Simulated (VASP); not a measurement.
Here is a VASP 6.6.1 calculation.

File INCAR:

```
SYSTEM = CuO
  PREC = Accurate
  ENCUT = 820
  EDIFF = 1E-6
  ISMEAR = -1
  SIGMA = 0.03
  LREAL = .FALSE.
  LASPH = .TRUE.
  NELM = 200
  ALGO = Normal
  ISIF = 2
  LWAVE = .FALSE.
  LCHARG = .FALSE.
  ISPIN = 2
  MAGMOM = 0 0 0 0
  LORBIT = 11
  LMAXMIX = 4
  GGA = PE
  NBANDS = 37
  GGA_COMPAT = .FALSE.
```

File KPOINTS:

```
regular mesh
0
G
  7 7 4
  0 0 0
```

The input POSCAR:

```
CuO
1.0
    2.3366000000     -1.7385000000      0.0000000000
    2.3366000000      1.7385000000      0.0000000000
   -0.7621600000      0.0000000000      5.0619400000
Cu O
2 2
Direct
    0.0000000000      0.5000000000      0.0000000000
    0.5000000000      0.0000000000      0.5000000000
    0.5483000000      0.4517000000      0.2500000000
    0.4517000000      0.5483000000      0.7500000000
```

Potentials or basis: VASP PAW PBE potentials, release 64 (Cu_sv_GW, O).

The run is started by

```sh
$ cat potpaw_PBE.64/Cu_sv_GW/POTCAR potpaw_PBE.64/O/POTCAR > POTCAR
$ mpirun -np 1 vasp_std > vasp.out
```

Q: Estimate the pressure.

A: 6.3 GPa.

Q: Estimate the largest force.

A: 0.171 eV/Å.

Q: Estimate the net moment.

A: 0.00 μB per cell.

Forces in eV/Å, atoms in the order of the input:
```
Cu   0.000  0.000  0.000
Cu   0.000  0.000  0.000
O    0.000 -0.171  0.000
O    0.000  0.171  0.000
```

Caveat: the cell stands under pressure.

The PBE single point behind this (4 atoms in its input) took 6.6 min of wall time on one MPI rank of Intel Xeon Platinum 8375C (Ice Lake). The host was shared, so the time is rough.
